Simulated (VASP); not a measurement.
# ZnF2 (P4_2/mnm) in VASP: a series of runs

Runs on ZnF2. Level: PBEsol. Tasks: single point.

Everything below comes from runs of VASP 6.6.1. Logs are shortened: lines on timing, memory, paths and dates and some standing lists are left out, and cuts for length are marked.

### 1 The cell of the first run

The structure is tetragonal, space group P4_2/mnm (No. 136). The conventional cell has a = 4.797 Å, b = 4.797 Å, c = 3.195 Å, α = 90.00°, β = 90.00°, γ = 90.00°. Zn (site symmetry mmm) has 6 F at 2.05 to 2.09 Å within 2.7 Å. Within 2.7 Å of F (site symmetry m2m) lie 3 Zn at 2.05 to 2.09 Å and 1 F at 2.68 Å.

### 2 Single point, PBEsol (12.25 Å³/atom)

The input, INCAR:

```
SYSTEM = ZnF2
  PREC = Accurate
  ENCUT = 600
  EDIFF = 1E-6
  ISMEAR = -1
  SIGMA = 0.05
  LREAL = .FALSE.
  LASPH = .TRUE.
  NELM = 120
  ALGO = Normal
  ISIF = 2
  LWAVE = .FALSE.
  LCHARG = .TRUE.
  GGA = PS
  LELF = .TRUE.
  LVHAR = .TRUE.
  NBANDS = 35
  GGA_COMPAT = .FALSE.
```

The input, KPOINTS:

```
Automatic mesh
0
G
  6 6 9
  0 0 0
```

The input, POSCAR:

```
ZnF2
1.0
    4.7970744069      0.0000000000      0.0000000000
    0.0000000000      4.7970744069      0.0000000000
    0.0000000000      0.0000000000      3.1952626629
Zn F
2 4
Direct
    0.5000000000      0.5000000000      0.5000000000
    0.0000000000      0.0000000000      0.0000000000
    0.8024000000      0.1976000000      0.5000000000
    0.6976000000      0.6976000000      0.0000000000
    0.1976000000      0.8024000000      0.5000000000
    0.3024000000      0.3024000000      0.0000000000
```

Potentials or basis: VASP PAW PBE potentials, release 64 (Zn, F).

The run is started by

```
cat potpaw_PBE.64/Zn/POTCAR potpaw_PBE.64/F/POTCAR > POTCAR
mpirun -np 1 vasp_std > vasp.out
```

OUTCAR:

```text
SYSTEM = ZnF2
   PREC = Accurate
   ENCUT = 600
   EDIFF = 1E-6
   ISMEAR = -1
   LREAL = .FALSE.
   LASPH = .TRUE.
   NELM = 120
   ISIF = 2
   GGA = PS

 ion  position               nearest neighbor table
   1  0.500  0.500  0.500-   3 2.05   5 2.05   4 2.09   6 2.09   4 2.09   6 2.09
   2  0.000  0.000  0.000-   4 2.05   6 2.05   5 2.09   3 2.09   3 2.09   5 2.09
   3  0.802  0.198  0.500-   1 2.05   2 2.09   2 2.09
   4  0.698  0.698  0.000-   2 2.05   1 2.09   1 2.09
   5  0.198  0.802  0.500-   1 2.05   2 2.09   2 2.09
   6  0.302  0.302  0.000-   2 2.05   1 2.09   1 2.09

  LATTYP: Found a simple tetragonal cell.
 ALAT       =     4.7970744069
 C/A-ratio  =     0.6660856997

  Lattice vectors:

 A1 = (   4.7970744069,   0.0000000000,   0.0000000000)
 A2 = (   0.0000000000,   4.7970744069,   0.0000000000)
 A3 = (   0.0000000000,   0.0000000000,   3.1952626629)

Analysis of symmetry for initial positions (statically):
=====================================================================
 Subroutine PRICEL returns:
 Original cell was already a primitive cell.

 Routine SETGRP: Setting up the symmetry group for a
 simple tetragonal supercell.

 Subroutine GETGRP returns: Found 16 space group operations
 (whereof  8 operations were pure point group operations)
 out of a pool of 16 trial point group operations.

The static configuration has the point symmetry D_2h.
 The point group associated with its full space group is D_4h.

Analysis of symmetry for dynamics (positions and initial velocities):
=====================================================================
 Subroutine PRICEL returns:
 Original cell was already a primitive cell.

 Routine SETGRP: Setting up the symmetry group for a
 simple tetragonal supercell.

 Subroutine GETGRP returns: Found 16 space group operations
 (whereof  8 operations were pure point group operations)
 out of a pool of 16 trial point group operations.

The dynamic configuration has the point symmetry D_2h.
 The point group associated with its full space group is D_4h.

 Subroutine INISYM returns: Found 16 space group operations
 (whereof  8 operations are pure point group operations),
 and found     1 'primitive' translations

----------------------------------------------------------------------------------------

                                     Primitive cell

  volume of cell :      73.5291

  direct lattice vectors                    reciprocal lattice vectors
     4.797074407  0.000000000  0.000000000     0.208460390  0.000000000  0.000000000
     0.000000000  4.797074407  0.000000000     0.000000000  0.208460390  0.000000000
     0.000000000  0.000000000  3.195262663     0.000000000  0.000000000  0.312963316

  length of vectors
     4.797074407  4.797074407  3.195262663     0.208460390  0.208460390  0.312963316

  position of ions in fractional coordinates (direct lattice)
     0.500000000  0.500000000  0.500000000
     0.000000000  0.000000000  0.000000000
     0.802400000  0.197600000  0.500000000
     0.697600000  0.697600000  0.000000000
     0.197600000  0.802400000  0.500000000
     0.302400000  0.302400000  0.000000000

  ion indices of the primitive-cell ions
   primitive index   ion index
                 1           1
                 2           2
                 3           3
                 4           4
                 5           5
                 6           6

----------------------------------------------------------------------------------------

 KPOINTS: Automatic mesh

Automatic generation of k-mesh.
 Grid dimensions read from file:
 generate k-points for:    6    6    9

 Generating k-lattice:

  Cartesian coordinates                     Fractional coordinates (reciprocal lattice)
     0.034743398  0.000000000  0.000000000     0.166666667  0.000000000  0.000000000
     0.000000000  0.034743398  0.000000000     0.000000000  0.166666667  0.000000000
     0.000000000  0.000000000  0.034773702     0.000000000  0.000000000  0.111111111

  Length of vectors
     0.034743398  0.034743398  0.034773702

  Shift w.r.t. Gamma in fractional coordinates (k-lattice)
     0.000000000  0.000000000  0.000000000

 Subroutine IBZKPT returns following result:
 ===========================================

 Found     50 irreducible k-points:

 Following reciprocal coordinates:
            Coordinates               Weight
  0.000000  0.000000  0.000000      1.000000
  0.166667  0.000000  0.000000      4.000000
  0.333333  0.000000  0.000000      4.000000
  0.500000  0.000000  0.000000      2.000000
  0.166667  0.166667  0.000000      4.000000
  0.333333  0.166667  0.000000      8.000000
[... 16 lines left out ...]
  0.333333  0.000000  0.222222      8.000000
  0.500000  0.000000  0.222222      4.000000
 [... further k-points ...]
   k-points           NKPTS =     50   k-points in BZ     NKDIM =     50   number of bands    NBANDS=     35
   number of dos      NEDOS =    301   number of ions     NIONS =      6
   total plane-waves  NPLWV =  44800
   dimension x,y,z NGX =    40 NGY =   40 NGZ =   28
   dimension x,y,z NGXF=    80 NGYF=   80 NGZF=   56
   ions per type =               2   4
   NGX,Y,Z   is equivalent  to a cutoff of  13.86, 13.86, 14.57 a.u.
   NGXF,Y,Z  is equivalent  to a cutoff of  27.72, 27.72, 29.14 a.u.
 SYSTEM =  ZnF2
   PREC   = accura    normal or accurate (medium, high low for compatibility)
   ISTART =      0    job   : 0-new  1-cont  2-samecut
   ICHARG =      2    charge: 1-file 2-atom 10-const
   ISPIN  =      1    spin polarized calculation?
   LNONCOLLINEAR =      F non collinear calculations
   LSORBIT =      F    spin-orbit coupling
   LASPH  =      T    aspherical Exc in radial PAW
   ENCUT  =  600.0 eV  44.10 Ry    6.64 a.u.   9.58  9.58  6.38*2*pi/ulx,y,z
   NELM   =    120;   NELMIN=  2; NELMDL= -5     # of ELM steps
   EDIFF  = 0.1E-05   stopping-criterion for ELM
   LREAL  =      F    real-space projection
   EDIFFG = 0.1E-04   stopping-criterion for IOM
   NSW    =      0    number of steps for IOM
   IBRION =     -1    ionic relax: 0-MD 1-quasi-New 2-CG
   NFREE  =      0    steps in history (QN), initial steepest desc. (CG)
   ISIF   =      2    stress and relaxation
   ISYM   =      2    0-nonsym 1-usesym 2-fastsym
   POTIM  = 0.5000    time-step for ionic-motion
   TEBEG  =    0.0;   TEEND  =   0.0 temperature during run
   PSTRESS=    0.0 pullay stress
   NELECT =      52.0000    total number of electrons
   NUPDOWN=      -1.0000    fix difference up-down
   EMIN   =  10.00;   EMAX   =-10.00  energy-range for DOS
   EFERMI =   0.00;   METHOD = LEGACY
   ISMEAR =    -1;   SIGMA  =   0.05  broadening in eV -4-tet -1-fermi 0-gaus
   EFERMI_NEDOS =   21; number of points for ismear=-14 and -15
   IALGO  =     38    algorithm
   IMIX   =      4    mixing-type and parameters
     AMIX     =   0.40;   BMIX     =  1.00
     AMIX_MAG =   1.60;   BMIX_MAG =  1.00
  volume/ion in A,a.u.               =      12.25        82.70
  Fermi-wavevector in a.u.,A,eV,Ry     =   1.458555  2.756269 28.944796  2.127382
  Thomas-Fermi vector in A             =   2.575226
   LORBIT       =      0    0 simple, 1 ext, 2 COOP (PROOUT), +10 PAW based schemes
   GGA     = PS    functional components
   LHFCALC =     F    Hartree Fock is set to
   AEXX    =    0.0000 exact exchange contribution
   IVDW    =     0    specifies the selected vdW correction
   LEPSILON=     F    determine dielectric tensor
   LRPA    =     F    only Hartree local field effects (RPA)
 non-spin polarized calculation
  energy-cutoff  :      600.00
  volume of cell :       73.53
 maximum number of plane-waves:      2483
 NGX is ok and might be reduce to    40
   NGX = 19   NGY = 19   NGZ = 13

 number of electron      51.9999972 magnetization

 Free energy of the ion-electron system (eV)
  ---------------------------------------------------
  ext. energy  EPLUGINS =         0.00000000
  ---------------------------------------------------
  free energy    TOTEN  =       -24.66340454 eV

  energy without entropy =      -24.66340454  energy(sigma->0) =      -24.66340454

 E-fermi :  -0.6971     XC(G=0): -10.2394

 val. band max:       -1.8425615102   @ k =   0.0000   0.0000   0.0000
 cond. band min:       1.3901719571   @ k =   0.0000   0.0000   0.0000
 fundamental gap:      3.2327334673
 Fermi energy:        -0.6971495529

 k-point     1 :       0.0000    0.0000    0.0000
  band No.  band energies     occupation
      1     -23.1323      2.00000
      2     -22.4492      2.00000
      3     -22.4492      2.00000
      4     -22.4066      2.00000
      5      -7.6379      2.00000
      6      -6.8382      2.00000
[... 27 lines left out ...]
     34      12.6912      0.00000
     35      12.7324      0.00000

 k-point     2 :       0.1667    0.0000    0.0000
  band No.  band energies     occupation
      1     -23.0944      2.00000
      2     -22.5290      2.00000
      3     -22.4409      2.00000
      4     -22.3780      2.00000
      5      -7.5098      2.00000
      6      -6.7930      2.00000
[... 27 lines left out ...]
     34      13.1752      0.00000
     35      13.3319      0.00000

 k-point     3 :       0.3333    0.0000    0.0000
  band No.  band energies     occupation
      1     -22.9881      2.00000
      2     -22.6712      2.00000
      3     -22.4189      2.00000
      4     -22.3734      2.00000
      5      -7.1643      2.00000
      6      -6.6935      2.00000
[... 27 lines left out ...]
     34      13.5913      0.00000
     35      14.0014      0.00000
[... 723 lines left out ...]
 k-point    23 :       0.3333    0.0000    0.2222
  band No.  band energies     occupation
      1     -22.8749      2.00000
      2     -22.6164      2.00000
      3     -22.4149      2.00000
      4     -22.3921      2.00000
      5      -6.8933      2.00000
      6      -6.4846      2.00000
[... 27 lines left out ...]
     34      12.3097      0.00000
     35      12.9731      0.00000

 k-point    24 :       0.5000    0.0000    0.2222
  band No.  band energies     occupation
      1     -22.7496      2.00000
      2     -22.7496      2.00000
      3     -22.4009      2.00000
      4     -22.4009      2.00000
      5      -6.5297      2.00000
      6      -6.5297      2.00000
[... 27 lines left out ...]
     34      12.0509      0.00000
     35      14.0760      0.00000

 [... further k-points ...]

------------------------ aborting loop because EDIFF is reached ----------------------------------------

  FORCE on cell =-STRESS in cart. coord.  units (eV):
  Direction    XX          YY          ZZ          XY          YZ          ZX
  --------------------------------------------------------------------------------------
  -------------------------------------------------------------------------------------
  Total       -2.3254666     -2.3254666     -2.8925031     -0.0000000      0.0000000      0.0000000
  in kB      -50.6712019    -50.6712019    -63.0267542     -0.0000000      0.0000000      0.0000000
  external PRESSURE =     -54.7897193 kB  Pullay stress =       0.0000000 kB

 VOLUME and BASIS-vectors are now :
 -----------------------------------------------------------------------------
  energy-cutoff  :      600.00
  volume of cell :       73.53
      direct lattice vectors                 reciprocal lattice vectors
     4.797074407  0.000000000  0.000000000     0.208460390  0.000000000  0.000000000
     0.000000000  4.797074407  0.000000000     0.000000000  0.208460390  0.000000000
     0.000000000  0.000000000  3.195262663     0.000000000  0.000000000  0.312963316

 POSITION                                       TOTAL-FORCE (eV/Angst)
 -----------------------------------------------------------------------------------
      2.39854      2.39854      1.59763        -0.000000     -0.000000      0.000000
      0.00000      0.00000      0.00000        -0.000000     -0.000000      0.000000
      3.84917      0.94790      1.59763         0.094312     -0.094312      0.000000
      3.34644      3.34644      0.00000        -0.094312     -0.094312      0.000000
      0.94790      3.84917      1.59763        -0.094312      0.094312     -0.000000
      1.45064      1.45064      0.00000         0.094312      0.094312     -0.000000
 -----------------------------------------------------------------------------------
    total drift:                               -0.000000      0.000000     -0.000000

  FREE ENERGIE OF THE ION-ELECTRON SYSTEM (eV)
  ---------------------------------------------------
  free  energy   TOTEN  =       -24.6634045401 eV

  energy  without entropy=      -24.6634045401  energy(sigma->0) =      -24.66340454
```

Run time: 3.9 min. Hardware: 1 thread of Intel Xeon 8259CL, shared host; peak memory 0.27 GiB.

What came out:

* Free energy: -24.6634 eV
* Pressure: -5.5 GPa
* Largest force: 0.133 eV/Å
* Band gap on the k mesh: 3.23 eV

Forces in eV/Å, atoms in the order of the input:
```
Zn   0.000  0.000  0.000
Zn   0.000  0.000  0.000
F    0.094 -0.094  0.000
F   -0.094 -0.094  0.000
F   -0.094  0.094  0.000
F    0.094  0.094  0.000
```

Levels at points of the mesh, in eV from the valence-band top:
```csv
k point,band 23,band 24,band 25,band 26,band 27,band 28,band 29,band 30
"(0.00, 0.00, 0.00)",-0.89,-0.31,-0.31,0.00,3.23,8.87,9.41,9.41
"(0.50, 0.00, 0.00)",-0.57,-0.57,-0.39,-0.39,5.78,5.78,10.31,10.31
"(0.50, 0.50, 0.00)",-1.04,-1.04,-0.33,-0.33,6.64,6.64,8.96,8.96
```

Caveat: the cell stands under tension; the PAW data sets were made with another functional, which shifts forces and pressure a little; an odd mesh through Γ misses points on the zone boundary, where band edges can lie.

[end of part 1 of 2]
